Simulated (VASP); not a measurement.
A run of VASP 6.6.1 is set up as follows.

File INCAR:

```
SYSTEM = FePt
  PREC = Accurate
  ENCUT = 520
  EDIFF = 1E-6
  ISMEAR = -1
  SIGMA = 0.05
  LREAL = .False.
  LASPH = .True.
  NELM = 150
  ALGO = Normal
  ISIF = 2
  LWAVE = .False.
  LCHARG = .True.
  ISPIN = 2
  MAGMOM = 1.61 0
  LORBIT = 11
  NUPDOWN = 1.4
  LMAXMIX = 4
  GGA = PE
  LELF = .True.
  LVHAR = .True.
  NBANDS = 20
```

Contents of KPOINTS:

```
Automatic mesh
0
Gamma
  10 10 7
  0 0 0
```

POSCAR

```
FePt
1.0
    2.7235000000      0.0000000000      0.0000000000
    0.0000000000      2.7235000000      0.0000000000
    0.0000000000      0.0000000000      3.7200000000
Fe Pt
1 1
Direct
    0.0000000000      0.0000000000      0.0000000000
    0.5000000000      0.5000000000      0.5000000000
```

Potentials or basis: VASP PAW PBE potentials, release 64 (Fe, Pt).

Launch:

```console
$ cat potpaw_PBE.64/Fe/POTCAR potpaw_PBE.64/Pt/POTCAR > POTCAR
$ mpirun -np 1 vasp_std > vasp.out
```

(1) Predict the pressure.

## Answers

(1) -8.7 GPa.

Caveat: the stress differs along the axes, from -11 to -5 GPa; the total moment is fixed, so each spin has its own Fermi level and the state may be an excited one.

The PBE single point behind this (2 atoms in its input) needed 64 s (wall time) on one MPI rank of Intel Xeon 8481C. The host was shared with other jobs.
